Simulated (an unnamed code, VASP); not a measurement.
# One calculation of MgO, two programs

```
CELL_PARAMETERS angstrom
0.00000 2.12450 2.12450
2.12450 0.00000 2.12450
2.12450 2.12450 0.00000
ATOMIC_POSITIONS crystal
Mg 0.00000 0.00000 0.00000
O 0.50000 0.50000 0.50000
```

Alike in both runs: task relaxation of cell and atoms; functional LDA; k mesh 8 × 8 × 8; occupations gaussian, width 0.1 eV; no spin polarisation.

|  | VASP | unnamed code |
| --- | --- | --- |
| version | VASP 6.6.1 | unnamed code |
| potentials or method | VASP PAW LDA potentials, release 64 (Mg_sv, O), cutoff 600 eV | scalar-relativistic, plane waves, PAW |
| valence electrons in the cell | 16 | 16 |

VASP gave:

| Property | Result |
| --- | --- |
| gap on the k mesh at the Fermi level, each at its own relaxed structure (eV) | 5.04 |
| relaxed volume (Å³/atom) | 9.01 |
| relaxed cell length with the largest relative difference (Å) | 2.942 |

Q: What did the unnamed code give for the same quantities?

A: gap on the k mesh at the Fermi level, each at its own relaxed structure (eV): 5.01; relaxed volume (Å³/atom): 9.02; relaxed cell length with the largest relative difference (Å): 2.944.

LDA's correlation is that of Perdew and Zunger in VASP and of Perdew and Wang (1992) in the unnamed code.

Noted on VASP's run: the cutoff is short for stress, so the pressure is rough.

How long it took:

- unnamed code: 1.1 s of wall time on 4 threads of an Intel Xeon 6975P-C (Granite Rapids), started by `dft run input.yaml --threads 4 --pin off --max-ram 10240MiB --backend cpu --events-out ev --progress --plain --runs-dir out`.

Each run was timed once on a host shared with other jobs, which can slow it. The unnamed code's time covers its whole relaxation, of 5 steps. The unnamed code was a development build.
